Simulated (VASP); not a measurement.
# ZnSe (F-43m) in VASP: single point with PBE

Aim: the single point of ZnSe with PBE.

Everything below comes from runs of VASP 6.6.1. Logs are shortened: lines on timing, memory, paths and dates and some standing lists are left out, and cuts for length are marked.

## 1. The cell of the first run

The structure is cubic, space group F-43m (No. 216). The conventional cell has a = 5.668 Å, b = 5.668 Å, c = 5.668 Å, α = 90.00°, β = 90.00°, γ = 90.00°. Within 3.2 Å of Zn (site symmetry -43m) lie 4 Se at 2.45 Å. Within 3.2 Å of Se (site symmetry -43m) lie 4 Zn at 2.45 Å.

## 2. Single point, PBE

File INCAR:

```
SYSTEM = ZnSe
PREC = Accurate
ENCUT = 520
EDIFF = 1E-7
ISMEAR = 0
SIGMA = 0.05
LREAL = Auto
LASPH = .TRUE.
NELM = 60
ALGO = Normal
ISIF = 2
LWAVE = .FALSE.
LCHARG = .FALSE.
GGA = PE
NBANDS = 276
```

File KPOINTS:

```
regular mesh
0
G
  1 1 1
  0 0 0
```

File POSCAR:

```
ZnSe
1.0
    0.0000000000      8.5014000000      8.5014000000
    8.5014000000      0.0000000000      8.5014000000
    8.5014000000      8.5014000000      0.0000000000
Zn Se
27 27
Direct
    0.0000000000      0.0000000000      0.0000000000
    0.0000000000      0.0000000000      0.3333330000
    0.0000000000      0.0000000000      0.6666670000
    0.0000000000      0.3333330000      0.0000000000
    0.0000000000      0.3333330000      0.3333330000
    0.0000000000      0.3333330000      0.6666670000
    0.0000000000      0.6666670000      0.0000000000
    0.0000000000      0.6666670000      0.3333330000
    0.0000000000      0.6666670000      0.6666670000
    0.3333330000      0.0000000000      0.0000000000
    0.3333330000      0.0000000000      0.3333330000
    0.3333330000      0.0000000000      0.6666670000
    0.3333330000      0.3333330000      0.0000000000
    0.3333330000      0.3333330000      0.3333330000
    0.3333330000      0.3333330000      0.6666670000
    0.3333330000      0.6666670000      0.0000000000
    0.3333330000      0.6666670000      0.3333330000
    0.3333330000      0.6666670000      0.6666670000
    0.6666670000      0.0000000000      0.0000000000
    0.6666670000      0.0000000000      0.3333330000
    0.6666670000      0.0000000000      0.6666670000
    0.6666670000      0.3333330000      0.0000000000
    0.6666670000      0.3333330000      0.3333330000
    0.6666670000      0.3333330000      0.6666670000
    0.6666670000      0.6666670000      0.0000000000
    0.6666670000      0.6666670000      0.3333330000
    0.6666670000      0.6666670000      0.6666670000
    0.0833330000      0.0833330000      0.0833330000
    0.0833330000      0.0833330000      0.4166670000
    0.0833330000      0.0833330000      0.7500000000
    0.0833330000      0.4166670000      0.0833330000
    0.0833330000      0.4166670000      0.4166670000
    0.0833330000      0.4166670000      0.7500000000
    0.0833330000      0.7500000000      0.0833330000
    0.0833330000      0.7500000000      0.4166670000
    0.0833330000      0.7500000000      0.7500000000
    0.4166670000      0.0833330000      0.0833330000
    0.4166670000      0.0833330000      0.4166670000
    0.4166670000      0.0833330000      0.7500000000
    0.4166670000      0.4166670000      0.0833330000
    0.4166670000      0.4166670000      0.4166670000
    0.4166670000      0.4166670000      0.7500000000
    0.4166670000      0.7500000000      0.0833330000
    0.4166670000      0.7500000000      0.4166670000
    0.4166670000      0.7500000000      0.7500000000
    0.7500000000      0.0833330000      0.0833330000
    0.7500000000      0.0833330000      0.4166670000
    0.7500000000      0.0833330000      0.7500000000
    0.7500000000      0.4166670000      0.0833330000
    0.7500000000      0.4166670000      0.4166670000
    0.7500000000      0.4166670000      0.7500000000
    0.7500000000      0.7500000000      0.0833330000
    0.7500000000      0.7500000000      0.4166670000
    0.7500000000      0.7500000000      0.7500000000
```

Potentials or basis: VASP PAW PBE potentials, release 64 (Zn, Se).

Started as:

```console
$ cat potpaw_PBE.64/Zn/POTCAR potpaw_PBE.64/Se/POTCAR > POTCAR
$ mpirun -np 1 vasp_gam > vasp.out
```

OUTCAR:

```text
SYSTEM = ZnSe
   PREC = Accurate
   ENCUT = 520
   EDIFF = 1E-7
   ISMEAR = 0
   LREAL = Auto
   LASPH = .TRUE.
   NELM = 60
   ISIF = 2
   GGA = PE

 ion  position               nearest neighbor table
   1  0.000  0.000  0.000-  28 2.45  30 2.45  34 2.45  46 2.45
   2  0.000  0.000  0.333-  28 2.45  29 2.45  35 2.45  47 2.45
   3  0.000  0.000  0.667-  30 2.45  29 2.45  36 2.45  48 2.45
   4  0.000  0.333  0.000-  28 2.45  31 2.45  33 2.45  49 2.45
   5  0.000  0.333  0.333-  29 2.45  31 2.45  50 2.45  32 2.45
   6  0.000  0.333  0.667-  30 2.45  32 2.45  33 2.45  51 2.45
[... 46 lines left out ...]
  53  0.750  0.750  0.417-   8 2.45  20 2.45  26 2.45  27 2.45
  54  0.750  0.750  0.750-  27 2.45  21 2.45  25 2.45   9 2.45

  LATTYP: Found a face centered cubic cell.
 ALAT       =    17.0028000000

  Lattice vectors:

 A1 = (   0.0000000000,   8.5014000000,   8.5014000000)
 A2 = (   8.5014000000,   0.0000000000,   8.5014000000)
 A3 = (   8.5014000000,   8.5014000000,   0.0000000000)

Analysis of symmetry for initial positions (statically):
=====================================================================
 Subroutine PRICEL returns following result:

  LATTYP: Found a face centered cubic cell.
 ALAT       =     5.6675943324

  Lattice vectors:

 A1 = (   0.0000000000,   2.8337971662,   2.8337971662)
 A2 = (   2.8337971662,   0.0000000000,   2.8337971662)
 A3 = (   2.8337971662,   2.8337971662,   0.0000000000)

  27 primitive cells build up your supercell.

 Routine SETGRP: Setting up the symmetry group for a
 face centered cubic supercell.

 Subroutine GETGRP returns: Found 24 space group operations
 (whereof 24 operations were pure point group operations)
 out of a pool of 48 trial point group operations.

The static configuration has the point symmetry T_d .

Analysis of symmetry for dynamics (positions and initial velocities):
=====================================================================
 Subroutine PRICEL returns following result:

  LATTYP: Found a face centered cubic cell.
 ALAT       =     5.6675943324

  Lattice vectors:

 A1 = (   0.0000000000,   2.8337971662,   2.8337971662)
 A2 = (   2.8337971662,   0.0000000000,   2.8337971662)
 A3 = (   2.8337971662,   2.8337971662,   0.0000000000)

  27 primitive cells build up your supercell.

 Routine SETGRP: Setting up the symmetry group for a
 face centered cubic supercell.

 Subroutine GETGRP returns: Found 24 space group operations
 (whereof 24 operations were pure point group operations)
 out of a pool of 48 trial point group operations.

The dynamic configuration has the point symmetry T_d .

 Subroutine INISYM returns: Found 24 space group operations
 (whereof 24 operations are pure point group operations),
 and found    27 'primitive' translations

----------------------------------------------------------------------------------------

                                     Primitive cell

  volume of cell :      45.5131

  direct lattice vectors                    reciprocal lattice vectors
     0.000000000  2.833797166  2.833797166    -0.176441704  0.176441704  0.176441704
     2.833797166  0.000000000  2.833797166     0.176441704 -0.176441704  0.176441704
     2.833797166  2.833797166  0.000000000     0.176441704  0.176441704 -0.176441704

  length of vectors
     4.007594385  4.007594385  4.007594385     0.305605995  0.305605995  0.305605995

  position of ions in fractional coordinates (direct lattice)
     0.000000000  0.000000000  0.000000000
     0.249999250  0.249999250  0.249999250

  ion indices of the primitive-cell ions
   primitive index   ion index
                 1           1
                 2          28

----------------------------------------------------------------------------------------

 KPOINTS: regular mesh

Automatic generation of k-mesh.
 Grid dimensions read from file:
 generate k-points for:    1    1    1

 Generating k-lattice:

  Cartesian coordinates                     Fractional coordinates (reciprocal lattice)
    -0.058813842  0.058813842  0.058813842     1.000000000  0.000000000  0.000000000
     0.058813842 -0.058813842  0.058813842     0.000000000  1.000000000  0.000000000
     0.058813842  0.058813842 -0.058813842     0.000000000  0.000000000  1.000000000

  Length of vectors
     0.101868563  0.101868563  0.101868563

  Shift w.r.t. Gamma in fractional coordinates (k-lattice)
     0.000000000  0.000000000  0.000000000

 Subroutine IBZKPT returns following result:
 ===========================================

 Found      1 irreducible k-points:

 Following reciprocal coordinates:
            Coordinates               Weight
  0.000000  0.000000  0.000000      1.000000
   k-points           NKPTS =      1   k-points in BZ     NKDIM =      1   number of bands    NBANDS=    276
   number of dos      NEDOS =    301   number of ions     NIONS =     54
   total plane-waves  NPLWV = 729000
   dimension x,y,z NGX =    90 NGY =   90 NGZ =   90
   dimension x,y,z NGXF=   180 NGYF=  180 NGZF=  180
   ions per type =              27  27
   NGX,Y,Z   is equivalent  to a cutoff of  12.44, 12.44, 12.44 a.u.
   NGXF,Y,Z  is equivalent  to a cutoff of  24.89, 24.89, 24.89 a.u.
 SYSTEM =  ZnSe
   PREC   = accura    normal or accurate (medium, high low for compatibility)
   ISTART =      0    job   : 0-new  1-cont  2-samecut
   ICHARG =      2    charge: 1-file 2-atom 10-const
   ISPIN  =      1    spin polarized calculation?
   LNONCOLLINEAR =      F non collinear calculations
   LSORBIT =      F    spin-orbit coupling
   LASPH  =      T    aspherical Exc in radial PAW
   ENCUT  =  520.0 eV  38.22 Ry    6.18 a.u.  22.35 22.35 22.35*2*pi/ulx,y,z
   NELM   =     60;   NELMIN=  2; NELMDL= -5     # of ELM steps
   EDIFF  = 0.1E-06   stopping-criterion for ELM
   LREAL  =      T    real-space projection
   EDIFFG = 0.1E-05   stopping-criterion for IOM
   NSW    =      0    number of steps for IOM
   IBRION =     -1    ionic relax: 0-MD 1-quasi-New 2-CG
   NFREE  =      0    steps in history (QN), initial steepest desc. (CG)
   ISIF   =      2    stress and relaxation
   ISYM   =      2    0-nonsym 1-usesym 2-fastsym
   POTIM  = 0.5000    time-step for ionic-motion
   TEBEG  =    0.0;   TEEND  =   0.0 temperature during run
   PSTRESS=    0.0 pullay stress
   NELECT =     486.0000    total number of electrons
   NUPDOWN=      -1.0000    fix difference up-down
   EMIN   =  10.00;   EMAX   =-10.00  energy-range for DOS
   EFERMI =   0.00;   METHOD = LEGACY
   ISMEAR =     0;   SIGMA  =   0.05  broadening in eV -4-tet -1-fermi 0-gaus
   EFERMI_NEDOS =   21; number of points for ismear=-14 and -15
   IALGO  =     38    algorithm
   IMIX   =      4    mixing-type and parameters
     AMIX     =   0.40;   BMIX     =  1.00
     AMIX_MAG =   1.60;   BMIX_MAG =  1.00
  volume/ion in A,a.u.               =      22.76       153.57
  Fermi-wavevector in a.u.,A,eV,Ry     =   1.201673  2.270834 19.647073  1.444019
  Thomas-Fermi vector in A             =   2.337476
   LORBIT       =      0    0 simple, 1 ext, 2 COOP (PROOUT), +10 PAW based schemes
   GGA     = PE    functional components
   LHFCALC =     F    Hartree Fock is set to
   AEXX    =    0.0000 exact exchange contribution
   IVDW    =     0    specifies the selected vdW correction
   LEPSILON=     F    determine dielectric tensor
   LRPA    =     F    only Hartree local field effects (RPA)
 non-spin polarized calculation
 Gauss-broadening in eV      SIGMA  =   0.05
  energy-cutoff  :      520.00
  volume of cell :     1228.86
 maximum number of plane-waves:     16540
 NGX is ok and might be reduce to    90

 number of electron     486.0000313 magnetization

 Free energy of the ion-electron system (eV)
  ---------------------------------------------------
  ext. energy  EPLUGINS =         0.00000000
  ---------------------------------------------------
  free energy    TOTEN  =      -154.97968830 eV

  energy without entropy =     -154.97968830  energy(sigma->0) =     -154.97968830

 E-fermi :   1.9846     XC(G=0):  -9.2748

 val. band max:        1.7099564278   @ k =   0.0000   0.0000   0.0000
 cond. band min:       2.9619404588   @ k =   0.0000   0.0000   0.0000
 fundamental gap:      1.2519840310
 Fermi energy:         1.9846082396

 k-point     1 :       0.0000    0.0000    0.0000
  band No.  band energies     occupation
      1     -11.5347      2.00000
      2     -10.9612      2.00000
      3     -10.9612      2.00000
      4     -10.9612      2.00000
      5     -10.9611      2.00000
      6     -10.9611      2.00000
[... 247 lines left out ...]
    254       5.0707      0.00000
    255       5.0707      0.00000
 [bands above 255 left out]

------------------------ aborting loop because EDIFF is reached ----------------------------------------

  FORCE on cell =-STRESS in cart. coord.  units (eV):
  Direction    XX          YY          ZZ          XY          YZ          ZX
  --------------------------------------------------------------------------------------
  -------------------------------------------------------------------------------------
  Total       28.8144184     28.8144184     28.8144184     -0.0000000     -0.0000000      0.0000000
  in kB       37.5680880     37.5680880     37.5680880     -0.0000000     -0.0000000      0.0000000
  external PRESSURE =      37.5680880 kB  Pullay stress =       0.0000000 kB

 VOLUME and BASIS-vectors are now :
 -----------------------------------------------------------------------------
  energy-cutoff  :      520.00
  volume of cell :     1228.86
      direct lattice vectors                 reciprocal lattice vectors
     0.000000000  8.501400000  8.501400000    -0.058813842  0.058813842  0.058813842
     8.501400000  0.000000000  8.501400000     0.058813842 -0.058813842  0.058813842
     8.501400000  8.501400000  0.000000000     0.058813842  0.058813842 -0.058813842

 POSITION                                       TOTAL-FORCE (eV/Angst)
 -----------------------------------------------------------------------------------
      0.00000      0.00000      0.00000        -0.000000      0.000000     -0.000000
      2.83380      2.83380      0.00000         0.000000      0.000000      0.000000
      5.66760      5.66760      0.00000        -0.000000      0.000000      0.000000
      2.83380      0.00000      2.83380         0.000000      0.000000     -0.000000
      5.66759      2.83380      2.83380        -0.000000      0.000000      0.000000
      8.50140      5.66760      2.83380        -0.000000      0.000000     -0.000000
[... 46 lines left out ...]
      9.91830      9.91830     12.75210        -0.000000      0.000000     -0.000000
     12.75210     12.75210     12.75210        -0.000000     -0.000000     -0.000000
 -----------------------------------------------------------------------------------
    total drift:                               -0.000018     -0.000018     -0.000023

  FREE ENERGIE OF THE ION-ELECTRON SYSTEM (eV)
  ---------------------------------------------------
  free  energy   TOTEN  =      -154.9796883014 eV

  energy  without entropy=     -154.9796883014  energy(sigma->0) =     -154.97968830
```

It took 13 min on 1 thread of Intel Xeon Platinum 8375C at 2.90GHz (Ice Lake), shared host; peak memory 1.3 GiB.

Results:

```
Free energy            : -154.9797 eV
Pressure               : 3.8 GPa
Band gap on the k mesh : 1.25 eV
```

Caveat: the k points lie up to 0.64 Å⁻¹ apart; an odd mesh through Γ misses points on the zone boundary, where band edges can lie.
